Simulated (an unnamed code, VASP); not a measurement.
# One calculation of Zr2C, two programs

```xyz
6
Lattice="-1.6678 -2.8891 -0.0002 0.0039 1.9235 -5.3832 4.9996 -2.8868 -0.0042" Properties=species:S:1:pos:R:3 pbc="T T T"
Zr    3.3321   -3.8502   -1.2595
Zr    1.6663   -0.9622   -1.2574
Zr    1.6693   -2.8902   -4.1303
Zr    0.0036   -0.0022   -4.1281
C     3.3357   -3.8525   -5.3875
C     1.6658   -2.8880   -0.0022
```

Change from the starting cell: cell x2, atoms moved at random (sigma 0.1 Å) and cell strained at random (1.5 %), then relaxed without symmetry.

Alike in both runs: functional PBE; k mesh 6 × 6 × 4; occupations gaussian, width 0.2 eV; no spin polarisation.

The unnamed code relaxed the structure, and its values are those at the end. VASP's run is a single point on that final structure, the one shown.

|  | VASP | unnamed code |
| --- | --- | --- |
| version | VASP 6.6.1 | unnamed code |
| potentials or method | VASP PAW PBE potentials, release 64 (Zr_sv, C), cutoff 520 eV | scalar-relativistic, plane waves, PAW |
| valence electrons in the cell | 56 | 56 |

VASP gave:

| Item | Value |
| --- | --- |
| gap on the k mesh at the Fermi level (eV) | none |
| pressure (GPa) | 0.3 |
| rms of the force components (eV/Å) | 0.014 |

Q: Estimate the unnamed code's values.

A: gap on the k mesh at the Fermi level (eV): none; pressure (GPa): 0.1; rms of the force components (eV/Å): 0.007.

A gap of «none» marks a metal or a gap that the smearing closes. The functional is the same, so the differences come from potentials, cutoffs and numerics.

Time and hardware:

|  | unnamed code | VASP |
| --- | --- | --- |
| wall time | 58 s | not given |
| run on | 1 thread | 1 core |
| processor | Intel Xeon 6975P-C (Granite Rapids) | Intel Xeon 6975P-C (Granite Rapids) |
| launch command | `dft run input.yaml --threads 1 --pin off --max-ram 2048MiB --backend cpu --events-out ev --progress --plain --runs-dir out` | `mpirun -np 1 vasp_std > vasp.out` |

Each time is that of a single run on a host shared with other jobs, which can slow it. The unnamed code's time covers its whole relaxation, of 5 steps. The unnamed code was a development build. These times show the scale of the cost.
